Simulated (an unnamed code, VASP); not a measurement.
# Cs in VASP and in the unnamed code

The input INCAR:

```
ALGO = Normal
EDIFF = 1E-7
ENCUT = 520
GGA = CA
ISIF = 2
ISMEAR = -1
LASPH = T
LCHARG = F
LREAL = F
LWAVE = F
NBANDS = 10
NELM = 100
PREC = Accurate
SIGMA = 0.03
```

The input KPOINTS:

```
k-points
0
Gamma
  9 9 9
```

Contents of POSCAR:

```
Cs
1.0
   -3.1284650614      3.1284650614      3.1284650614
    3.1284650614     -3.1284650614      3.1284650614
    3.1284650614      3.1284650614     -3.1284650614
Cs
1
Direct
    0.0000000000      0.0000000000      0.0000000000
```

Input for the unnamed code:

```yaml
crystal:
  lattice:
    - [-3.1284650614, 3.1284650614, 3.1284650614]
    - [3.1284650614, -3.1284650614, 3.1284650614]
    - [3.1284650614, 3.1284650614, -3.1284650614]
  atoms:
    - { symbol: Cs, position: [0.0, 0.0, 0.0] }
kpoints:
  mp_grid: { grid: [9, 9, 9] }
  band_path:
    path:
      - [0.0, 0.0, 0.0]
      - [0.5, -0.5, 0.5]
      - [0.0, 0.0, 0.5]
      - [0.0, 0.0, 0.0]
      - [0.25, 0.25, 0.25]
      - [0.5, -0.5, 0.5]
      - [0.25, 0.25, 0.25]
      - [0.0, 0.0, 0.5]
    npoints: 5
scf:
  occupations: { method: fermi_dirac, width: 0.03 }
hamiltonian:
  xc: lda
  pseudopotentials: { kind: all_electron, lapw: { basis_error: 0.001 } }
output:
  forces: true
  stress: true
  eigenvalues: true
```

Alike in both runs: task single point; functional LDA; k mesh 9 × 9 × 9; occupations fermi-dirac, width 0.03 eV; no spin polarisation.

|  | VASP | unnamed code |
| --- | --- | --- |
| version | VASP 6.6.1 | unnamed code |
| potentials or method | VASP PAW LDA potentials, release 64 (Cs_sv), cutoff 520 eV | all-electron LAPW, scalar-relativistic |

```tsv
	VASP	unnamed code	unnamed code less VASP
pressure (GPa)	-0.4	-0.4	+0.01
```

LDA's correlation is that of Perdew and Zunger in VASP and of Perdew and Wang (1992) in the unnamed code. The unnamed code ran all-electron here, and VASP with PAW potentials.

Spin-orbit coupling is off throughout.

How long it took:

- unnamed code: 1.9 s of wall time on 1 thread of an Arm Neoverse V2, started by `dft run input.yaml --threads 1 --pin off --max-ram 2048MiB --backend cpu --events-out ev --progress --plain --runs-dir out`.

Each run was timed once on a shared host, so it is rough. A time includes anything else that the run computed. The unnamed code was a development build.
